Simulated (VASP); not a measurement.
Input of a VASP 6.6.1 run:

Contents of INCAR:

```
SYSTEM = Al
ALGO = Normal
DIPOL = 0.5 0.5 0.500
EDIFF = 1E-6
ENCUT = 520
GGA = PE
IDIPOL = 3
ISIF = 2
ISMEAR = 0
LASPH = .True.
LCHARG = .False.
LDIPOL = .True.
LREAL = .False.
LWAVE = .False.
NBANDS = 24
NELM = 80
PREC = Accurate
SIGMA = 0.1
```

File KPOINTS:

```
k-points
0
Gamma
  12 12 1
  0 0 0
```

Contents of POSCAR:

```
Al
1.0
    2.8543223330      0.0000000000      0.0000000000
   -1.4271611665      2.4719156509      0.0000000000
    0.0000000000      0.0000000000     33.7663851706
Al
9
Direct
    0.3333333333      0.6666666667      0.2221143887
    0.0000000000      0.0000000000      0.2915857915
    0.6666666667      0.3333333333      0.3610571943
    0.0000000000      0.0000000000      0.4305285972
    0.3333333333      0.6666666667      0.5000000000
    0.0000000000      0.0000000000      0.5694714028
    0.6666666667      0.3333333333      0.6389428057
    0.0000000000      0.0000000000      0.7084142085
    0.3333333333      0.6666666667      0.7778856113
```

Potentials or basis: VASP PAW PBE potentials, release 64 (Al).

Run with:

```console
$ cat potpaw_PBE.64/Al/POTCAR > POTCAR
$ mpirun -np 1 vasp_std > vasp.out
```

(1) What does it give for the largest force?

(2) Predict the band gap on the k mesh.

Answers

(1) 0.079 eV/Å.

(2) zero (an odd number of electrons rules out a gap without spin polarisation).

Cost: the PBE single point behind this (9 atoms in its input) took 9.4 min on one MPI rank of AMD EPYC 7571. The host was shared with other jobs.
